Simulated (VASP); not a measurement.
# CdRuC4N4 (P-43m) in VASP: single point with PBE

Aim: the single point of CdRuC4N4 with PBE.

Everything below comes from runs of VASP 6.6.1. Logs are shortened: lines on timing, memory, paths and dates and some standing lists are left out, and cuts for length are marked.

### Step 1. The cell of the first run

It takes space group P-43m (No. 215, cubic). Conventional cell: a = 6.222 Å, b = 6.222 Å, c = 6.222 Å, α = 90.00°, β = 90.00°, γ = 90.00°. Cd (site symmetry -43m) has 4 C at 2.22 Å within 2.9 Å. Within 2.6 Å of Ru (site symmetry -43m) lie 4 N at 1.99 Å. C (site symmetry 3m) has 1 N at 1.17 Å within 1.6 Å. N (site symmetry 3m) has 1 C at 1.17 Å within 1.6 Å.

### Step 2. Single point, PBE, collinear spin, ferromagnetic start

INCAR reads:

```
PREC = Accurate ; ENCUT = 520
EDIFF = 1E-6 ; ISMEAR = 0
SIGMA = 0.1 ; LREAL = False
LASPH = True ; NELM = 150
ALGO = Normal ; ISIF = 2
LWAVE = False ; LCHARG = True
ISPIN = 2 ; MAGMOM = 0 1.08 0 0 0 0 0 0 0 0
LORBIT = 11 ; LMAXMIX = 4
GGA = PE ; LELF = True
LVHAR = True ; NBANDS = 46
```

KPOINTS reads:

```
regular mesh
0
Gamma
  6 6 6
```

POSCAR reads:

```
CdRuC4N4
1.0
    6.2223476408      0.0000000000      0.0000000000
    0.0000000000      6.2223476408      0.0000000000
    0.0000000000      0.0000000000      6.2223476408
Cd Ru C N
1 1 4 4
Direct
    0.0000000000      0.0000000000      0.0000000000
    0.5000000000      0.5000000000      0.5000000000
    0.2063148726      0.2063148726      0.2063148726
    0.2063148726      0.7936851274      0.7936851274
    0.7936851274      0.2063148726      0.7936851274
    0.7936851274      0.7936851274      0.2063148726
    0.3151603457      0.3151603457      0.3151603457
    0.3151603457      0.6848396543      0.6848396543
    0.6848396543      0.3151603457      0.6848396543
    0.6848396543      0.6848396543      0.3151603457
```

Potentials or basis: VASP PAW PBE potentials, release 64 (Cd, Ru_pv, C, N).

Run with:

```sh
$ cat potpaw_PBE.64/Cd/POTCAR potpaw_PBE.64/Ru_pv/POTCAR potpaw_PBE.64/C/POTCAR potpaw_PBE.64/N/POTCAR > POTCAR
$ mpirun -np 1 vasp_std > vasp.out
```

OUTCAR:

```text
PREC = Accurate
   ENCUT = 520
   EDIFF = 1E-6
   ISMEAR = 0
   LREAL = False
   LASPH = True
   NELM = 150
   ISIF = 2
   ISPIN = 2
   LORBIT = 11
   GGA = PE

 ion  position               nearest neighbor table
   1  0.000  0.000  0.000-   3 2.22   4 2.22   5 2.22   6 2.22
   2  0.500  0.500  0.500-   7 1.99   8 1.99   9 1.99  10 1.99
   3  0.206  0.206  0.206-   7 1.17   1 2.22
   4  0.206  0.794  0.794-   8 1.17   1 2.22
   5  0.794  0.206  0.794-   9 1.17   1 2.22
   6  0.794  0.794  0.206-  10 1.17   1 2.22
   7  0.315  0.315  0.315-   3 1.17   2 1.99
   8  0.315  0.685  0.685-   4 1.17   2 1.99
   9  0.685  0.315  0.685-   5 1.17   2 1.99
  10  0.685  0.685  0.315-   6 1.17   2 1.99

  LATTYP: Found a simple cubic cell.
 ALAT       =     6.2223476408

  Lattice vectors:

 A1 = (   6.2223476408,   0.0000000000,   0.0000000000)
 A2 = (   0.0000000000,   6.2223476408,   0.0000000000)
 A3 = (   0.0000000000,   0.0000000000,   6.2223476408)

Analysis of symmetry for initial positions (statically):
=====================================================================
 Subroutine PRICEL returns:
 Original cell was already a primitive cell.

 Routine SETGRP: Setting up the symmetry group for a
 simple cubic supercell.

 Subroutine GETGRP returns: Found 24 space group operations
 (whereof 24 operations were pure point group operations)
 out of a pool of 48 trial point group operations.

The static configuration has the point symmetry T_d .

Analysis of symmetry for dynamics (positions and initial velocities):
=====================================================================
 Subroutine PRICEL returns:
 Original cell was already a primitive cell.

 Routine SETGRP: Setting up the symmetry group for a
 simple cubic supercell.

 Subroutine GETGRP returns: Found 24 space group operations
 (whereof 24 operations were pure point group operations)
 out of a pool of 48 trial point group operations.

The dynamic configuration has the point symmetry T_d .

Analysis of structural, dynamic, and magnetic symmetry:
=====================================================================
 Subroutine PRICEL returns:
 Original cell was already a primitive cell.

 Routine SETGRP: Setting up the symmetry group for a
 simple cubic supercell.

 Subroutine GETGRP returns: Found 24 space group operations
 (whereof 24 operations were pure point group operations)
 out of a pool of 48 trial point group operations.

The overall configuration has the point symmetry T_d .

 Subroutine INISYM returns: Found 24 space group operations
 (whereof 24 operations are pure point group operations),
 and found     1 'primitive' translations

----------------------------------------------------------------------------------------

                                     Primitive cell

  volume of cell :     240.9144

  direct lattice vectors                    reciprocal lattice vectors
     6.222347641  0.000000000  0.000000000     0.160711046  0.000000000  0.000000000
     0.000000000  6.222347641  0.000000000     0.000000000  0.160711046  0.000000000
     0.000000000  0.000000000  6.222347641     0.000000000  0.000000000  0.160711046

  length of vectors
     6.222347641  6.222347641  6.222347641     0.160711046  0.160711046  0.160711046

  position of ions in fractional coordinates (direct lattice)
     0.000000000  0.000000000  0.000000000
     0.500000000  0.500000000  0.500000000
     0.206314873  0.206314873  0.206314873
     0.206314873  0.793685127  0.793685127
     0.793685127  0.206314873  0.793685127
     0.793685127  0.793685127  0.206314873
     0.315160346  0.315160346  0.315160346
     0.315160346  0.684839654  0.684839654
     0.684839654  0.315160346  0.684839654
     0.684839654  0.684839654  0.315160346

[... 63 lines left out ...]
   total plane-waves  NPLWV = 110592
   dimension x,y,z NGX =    48 NGY =   48 NGZ =   48
   dimension x,y,z NGXF=    96 NGYF=   96 NGZF=   96
   ions per type =               1   1   4   4
   NGX,Y,Z   is equivalent  to a cutoff of  12.82, 12.82, 12.82 a.u.
   NGXF,Y,Z  is equivalent  to a cutoff of  25.65, 25.65, 25.65 a.u.
 SYSTEM =  unknown system
   PREC   = accura    normal or accurate (medium, high low for compatibility)
   ISTART =      0    job   : 0-new  1-cont  2-samecut
   ICHARG =      2    charge: 1-file 2-atom 10-const
   ISPIN  =      2    spin polarized calculation?
   LNONCOLLINEAR =      F non collinear calculations
   LSORBIT =      F    spin-orbit coupling
   LASPH  =      T    aspherical Exc in radial PAW
   ENCUT  =  520.0 eV  38.22 Ry    6.18 a.u.  11.57 11.57 11.57*2*pi/ulx,y,z
   NELM   =    150;   NELMIN=  2; NELMDL= -5     # of ELM steps
   EDIFF  = 0.1E-05   stopping-criterion for ELM
   LREAL  =      F    real-space projection
   EDIFFG = 0.1E-04   stopping-criterion for IOM
   NSW    =      0    number of steps for IOM
   IBRION =     -1    ionic relax: 0-MD 1-quasi-New 2-CG
   NFREE  =      0    steps in history (QN), initial steepest desc. (CG)
   ISIF   =      2    stress and relaxation
   ISYM   =      2    0-nonsym 1-usesym 2-fastsym
   POTIM  = 0.5000    time-step for ionic-motion
   TEBEG  =    0.0;   TEEND  =   0.0 temperature during run
   PSTRESS=    0.0 pullay stress
   NELECT =      62.0000    total number of electrons
   NUPDOWN=      -1.0000    fix difference up-down
   EMIN   =  10.00;   EMAX   =-10.00  energy-range for DOS
   EFERMI =   0.00;   METHOD = LEGACY
   ISMEAR =     0;   SIGMA  =   0.10  broadening in eV -4-tet -1-fermi 0-gaus
   EFERMI_NEDOS =   21; number of points for ismear=-14 and -15
   IALGO  =     38    algorithm
   IMIX   =      4    mixing-type and parameters
     AMIX     =   0.40;   BMIX     =  1.00
     AMIX_MAG =   1.60;   BMIX_MAG =  1.00
  volume/ion in A,a.u.               =      24.09       162.58
  Fermi-wavevector in a.u.,A,eV,Ry     =   1.041321  1.967811 14.753458  1.084349
  Thomas-Fermi vector in A             =   2.175936
   LORBIT       =     11    0 simple, 1 ext, 2 COOP (PROOUT), +10 PAW based schemes
   GGA     = PE    functional components
   LHFCALC =     F    Hartree Fock is set to
   AEXX    =    0.0000 exact exchange contribution
   IVDW    =     0    specifies the selected vdW correction
   LEPSILON=     F    determine dielectric tensor
   LRPA    =     F    only Hartree local field effects (RPA)
 spin polarized calculation
 Gauss-broadening in eV      SIGMA  =   0.10
  energy-cutoff  :      520.00
  volume of cell :      240.91
 maximum number of plane-waves:      6515
 NGX is ok and might be reduce to    48

 number of electron      62.0000000 magnetization       1.9999621

 Free energy of the ion-electron system (eV)
  ---------------------------------------------------
  ext. energy  EPLUGINS =         0.00000000
  ---------------------------------------------------
  free energy    TOTEN  =       -73.32861878 eV

  energy without entropy =      -73.26959066  energy(sigma->0) =      -73.29910472

 E-fermi :  -1.0094     XC(G=0):  -6.8071

 val. band max:       -1.0097537235   @ k =   0.3333   0.1667   0.0000
 cond. band min:      -1.0051872091   @ k =   0.5000   0.3333   0.1667
 fundamental gap:      0.0045665145
 Fermi energy:        -1.0094213506

 spin component 1

 k-point     1 :       0.0000    0.0000    0.0000
  band No.  band energies     occupation
      1     -44.5132      1.00000
      2     -44.5132      1.00000
      3     -44.5132      1.00000
      4     -19.1582      1.00000
      5     -19.0677      1.00000
      6     -19.0677      1.00000
[... 909 lines left out ...]
     42       4.2127      0.00000
     43       5.6276      0.00000
 Fermi energy:        -1.0094213506

 spin component 2

 k-point     1 :       0.0000    0.0000    0.0000
  band No.  band energies     occupation
      1     -43.4143      1.00000
      2     -43.4142      1.00000
      3     -43.4141      1.00000
      4     -19.0945      1.00000
      5     -19.0036      1.00000
      6     -19.0036      1.00000
[... 909 lines left out ...]
     42       4.3456      0.00000
     43       5.7385      0.00000
 [bands above 43 left out]

------------------------ aborting loop because EDIFF is reached ----------------------------------------

  FORCE on cell =-STRESS in cart. coord.  units (eV):
  Direction    XX          YY          ZZ          XY          YZ          ZX
  --------------------------------------------------------------------------------------
  -------------------------------------------------------------------------------------
  Total        0.5554848      0.5554848      0.5554848     -0.0000000     -0.0000000      0.0000000
  in kB        3.6941958      3.6941958      3.6941958     -0.0000000     -0.0000000      0.0000000
  external PRESSURE =       3.6941958 kB  Pullay stress =       0.0000000 kB

 VOLUME and BASIS-vectors are now :
 -----------------------------------------------------------------------------
  energy-cutoff  :      520.00
  volume of cell :      240.91
      direct lattice vectors                 reciprocal lattice vectors
     6.222347641  0.000000000  0.000000000     0.160711046  0.000000000  0.000000000
     0.000000000  6.222347641  0.000000000     0.000000000  0.160711046  0.000000000
     0.000000000  0.000000000  6.222347641     0.000000000  0.000000000  0.160711046

 POSITION                                       TOTAL-FORCE (eV/Angst)
 -----------------------------------------------------------------------------------
      0.00000      0.00000      0.00000         0.000000     -0.000000      0.000000
      3.11117      3.11117      3.11117         0.000000     -0.000000      0.000000
      1.28376      1.28376      1.28376        -0.174300     -0.174300     -0.174300
      1.28376      4.93858      4.93858        -0.174300      0.174300      0.174300
      4.93858      1.28376      4.93858         0.174300     -0.174300      0.174300
      4.93858      4.93858      1.28376         0.174300      0.174300     -0.174300
      1.96104      1.96104      1.96104         0.208565      0.208565      0.208565
      1.96104      4.26131      4.26131         0.208565     -0.208565     -0.208565
      4.26131      1.96104      4.26131        -0.208565      0.208565     -0.208565
      4.26131      4.26131      1.96104        -0.208565     -0.208565      0.208565
 -----------------------------------------------------------------------------------
    total drift:                                0.000000      0.000000      0.000000

  FREE ENERGIE OF THE ION-ELECTRON SYSTEM (eV)
  ---------------------------------------------------
  free  energy   TOTEN  =       -73.3286187847 eV

  energy  without entropy=      -73.2695906641  energy(sigma->0) =      -73.29910472

 total charge

# of ion       s       p       d       tot
------------------------------------------
    1        0.396   0.409   9.537  10.343
    2        0.306   6.275   5.884  12.464
    3        0.957   1.595   0.000   2.552
    4        0.957   1.595   0.000   2.552
    5        0.957   1.595   0.000   2.552
    6        0.957   1.595   0.000   2.552
    7        1.297   2.595   0.000   3.892
    8        1.297   2.595   0.000   3.892
    9        1.297   2.595   0.000   3.892
   10        1.297   2.595   0.000   3.892
--------------------------------------------------
tot          9.717  23.444  15.421  48.581

 magnetization (x)

# of ion       s       p       d       tot
------------------------------------------
    1        0.002   0.000   0.003   0.005
    2        0.006   0.070   1.266   1.342
    3        0.006   0.041   0.000   0.047
    4        0.006   0.041   0.000   0.047
    5        0.006   0.041   0.000   0.047
    6        0.006   0.041   0.000   0.047
    7        0.008   0.004   0.000   0.013
    8        0.008   0.004   0.000   0.013
    9        0.008   0.004   0.000   0.013
   10        0.008   0.004   0.000   0.013
--------------------------------------------------
tot          0.065   0.252   1.269   1.586
```

It took 11 min on 1 thread of Oxide Virtual Turin-like, shared host; peak memory 0.59 GiB.

Results:

```
Free energy                                           : -73.3286 eV
Pressure                                              : 0.4 GPa
Largest force                                         : 0.361 eV/Å
Band gap on the k mesh                                : zero (filled and empty bands overlap)
Net moment                                            : 2.00 μB per cell
Site moments                                          : Cd +0.01; Ru +1.34; C +0.05; N +0.01 μB
Valence electrons inside the program's atomic spheres : Cd 10.34; Ru 12.46; C 2.55; N 3.89
```

Forces on the atoms (eV/Å):
```
Cd   0.000  0.000  0.000
Ru   0.000  0.000  0.000
C   -0.174 -0.174 -0.174
C   -0.174  0.174  0.174
C    0.174 -0.174  0.174
C    0.174  0.174 -0.174
N    0.209  0.209  0.209
N    0.209 -0.209 -0.209
N   -0.209  0.209 -0.209
N   -0.209 -0.209  0.209
```

Levels at points of the mesh, in eV from the Fermi level:
Spin up:
```csv
k point,band 30,band 31,band 32,band 33,band 34,band 35,band 36,band 37
"(0.00, 0.00, 0.00)",-1.18,-0.21,-0.21,-0.21,3.85,3.85,3.85,4.42
"(0.50, 0.00, 0.00)",-1.11,-0.09,0.04,0.04,3.53,3.53,3.91,3.93
"(0.50, 0.50, 0.00)",-1.09,-0.11,0.06,0.06,3.53,3.53,3.94,4.04
"(0.50, 0.50, 0.50)",-1.09,-0.12,-0.12,-0.12,3.87,3.87,3.87,4.58
```
Spin down:
| k point | band 27 | band 28 | band 29 | band 30 | band 31 | band 32 | band 33 | band 34 |
| --- | --- | --- | --- | --- | --- | --- | --- | --- |
| (0.00, 0.00, 0.00) | -3.23 | -3.23 | -0.70 | -0.70 | 0.77 | 0.77 | 0.77 | 4.17 |
| (0.50, 0.00, 0.00) | -3.30 | -3.30 | -0.68 | -0.63 | 0.95 | 1.05 | 1.05 | 3.68 |
| (0.50, 0.50, 0.00) | -3.30 | -3.30 | -0.67 | -0.62 | 0.93 | 1.10 | 1.10 | 3.61 |
| (0.50, 0.50, 0.50) | -3.26 | -3.26 | -0.63 | -0.63 | 0.91 | 0.91 | 0.91 | 4.08 |
